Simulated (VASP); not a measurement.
Set up this calculation in VASP 6.6.1, as the native input.

```
Task                   : molecular dynamics
Functional             : PBEsol
Potentials or basis    : VASP PAW PBE potentials, release 64 (Mg, O, H)
Cutoff                 : 440 eV
k mesh                 : 2 × 2 × 2
Occupations            : fermi-dirac, width 0.05 eV
Spin                   : collinear spin
Starting moments       : [0.0, 0.0, 0.0, 0.0, 0.0, 0.0, 0.0, 0.0, 0.0, 0.0, 0.0, 0.0, 0.0, 0.0, 0.0, 0.0, 1.0] μB
Dipole correction      : no
Further INCAR settings : PREC = Normal; ALGO = Normal; EDIFF = 1e-05; ISYM = 0; MAXMIX = 40; IBRION = 0; POTIM = 7.5; NSW = 20
```

The structure of Mg8HO8 (a cell with a defect) lies in POSCAR:

```
Mg8HO8
1.0
    0.0000000000      3.8890000000      3.8890000000
    3.8890000000      0.0000000000      3.8890000000
    3.8890000000      3.8890000000      0.0000000000
Mg O H
8 8 1
Direct
    0.0913496500     -0.0698064500     -0.0351003600
    0.0943768100     -0.0912306300      0.4817954700
    0.0976395200      0.4397548500     -0.0409703700
    0.1094612700      0.4295241600      0.4802226600
    0.5781168600     -0.0792418300     -0.0138958300
    0.6589725700     -0.1140253600      0.4525192100
    0.5902775300      0.4520301400     -0.0510571700
    0.5932147600      0.4384250400      0.4839084700
    0.3258138000      0.1640033400      0.2726384500
    0.3299448200      0.2104963200      0.7270004600
    0.3377848200      0.7104220100      0.1910478300
    0.3235722700      0.6701500100      0.7556130500
    0.8078396600      0.1840086800      0.2103162400
    0.8680955300      0.1565790700      0.7181870000
    0.8594037700      0.6560761900      0.2275812800
    0.8281777900      0.7038924800      0.7587364000
    0.4441307900      0.8147899600      0.3761896000
```

These files were run (other wordings do the same):

INCAR

```
SYSTEM = Mg8HO8
  PREC = Normal
  ENCUT = 440
  EDIFF = 1E-5
  ISMEAR = -1
  SIGMA = 0.05
  LREAL = .False.
  LASPH = .True.
  NELM = 200
  ALGO = Normal
  ISIF = 2
  LWAVE = .False.
  LCHARG = .True.
  ISPIN = 2
  MAGMOM = 0 0 0 0 0 0 0 0 0 0 0 0 0 0 0 0 1
  LORBIT = 11
  GGA = PS
  IBRION = 0
  NSW = 20
  POTIM = 7.5
  TEBEG = 2100.0
  TEEND = 2100.0
  ISYM = 0
  NELMIN = 4
  RANDOM_SEED = 886813 0 0
  MDALGO = 3
  LANGEVIN_GAMMA = 10 10 10
  GGA_COMPAT = .False.
  MAXMIX = 40
```

KPOINTS

```
Automatic mesh
0
Gamma
  2 2 2
  0 0 0
```

Potentials or basis: VASP PAW PBE potentials, release 64 (Mg, O, H).

Command:

```console
$ cat potpaw_PBE.64/Mg/POTCAR potpaw_PBE.64/O/POTCAR potpaw_PBE.64/H/POTCAR > POTCAR
$ mpirun -np 1 vasp_std > vasp.out
```

Results of the run:

```json
{
  "Valence electrons inside the program's atomic spheres": "Mg 1.15, 0.56, 8.19, 7.06, 3.62, 1.70, 1.19, 1.05; O 1.96, 2.55, 0.80, 1.24, 2.09, 1.27, 1.01, 1.17; H 0.21"
}
```

Caveat: the k points lie up to 0.70 Å⁻¹ apart.

Run time: 48 min on 1 thread of Oxide Virtual Turin-like Processor, with other jobs on the host, peak memory 0.24 GiB.
